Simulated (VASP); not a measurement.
Set up this calculation in VASP 6.6.1, as the native input.

| Item | Value |
| --- | --- |
| Task | single point |
| Functional | LDA |
| Potentials or basis | VASP PAW LDA potentials, release 64 (Pt) |
| Cutoff | 500 eV |
| k mesh | 12 × 12 × 6 |
| Occupations | methfessel-paxton, width 0.05 eV |
| Spin | no spin polarisation |
| Dipole correction | no |
| Further INCAR settings | ALGO = Normal; EDIFF = 1e-06; NBANDS = 17 |

The structure of Pt lies in POSCAR:

```
Pt
1.0
    2.8324030842      0.0000000000      0.0000000000
   -1.4162015421      2.4529330162      0.0000000000
    0.0000000000      0.0000000000      4.9166603240
Pt
2
Direct
    0.6666666667      0.3333333333      0.7500000000
    0.3333333333      0.6666666667      0.2500000000
```

This isn't the form of Pt at room conditions, which is fcc.

One way to write it, as run:

INCAR

```
SYSTEM = Pt
PREC     = Accurate       ! precision mode
ENCUT    = 500            ! plane-wave cutoff, eV
EDIFF    = 1E-6           ! SCF threshold, eV
ISMEAR   = 1              ! smearing method
SIGMA    = 0.05           ! smearing width, eV
LREAL    = .FALSE.        ! projectors in reciprocal space
LASPH    = .TRUE.         ! aspherical terms in the spheres
NELM     = 120            ! most SCF steps
ALGO     = Normal         ! electronic algorithm
ISIF     = 2              ! what is computed and relaxed
LWAVE    = .FALSE.        ! write WAVECAR
LCHARG   = .FALSE.        ! write CHGCAR
GGA      = CA             ! functional
NBANDS   = 17             ! bands
GGA_COMPAT= .FALSE.
```

KPOINTS

```
Automatic mesh
0
G
  12 12 6
  0 0 0
```

Potentials or basis: VASP PAW LDA potentials, release 64 (Pt).

Run with:

```bash
$ cat potpaw_LDA.64/Pt/POTCAR > POTCAR
$ mpirun -np 1 vasp_std > vasp.out
```

It gave:

```json
{"Pressure": "-28.4 GPa", "Band gap on the k mesh": "zero (bands 10 and 11 overlap by 1.11 eV)"}
```

Caveat: the cell stands under tension; spin-orbit coupling is left out, which moves the levels of the heavy elements.

Wall time 14 s on 1 thread of Intel Xeon 8481C (shared host), peak memory 0.16 GiB.
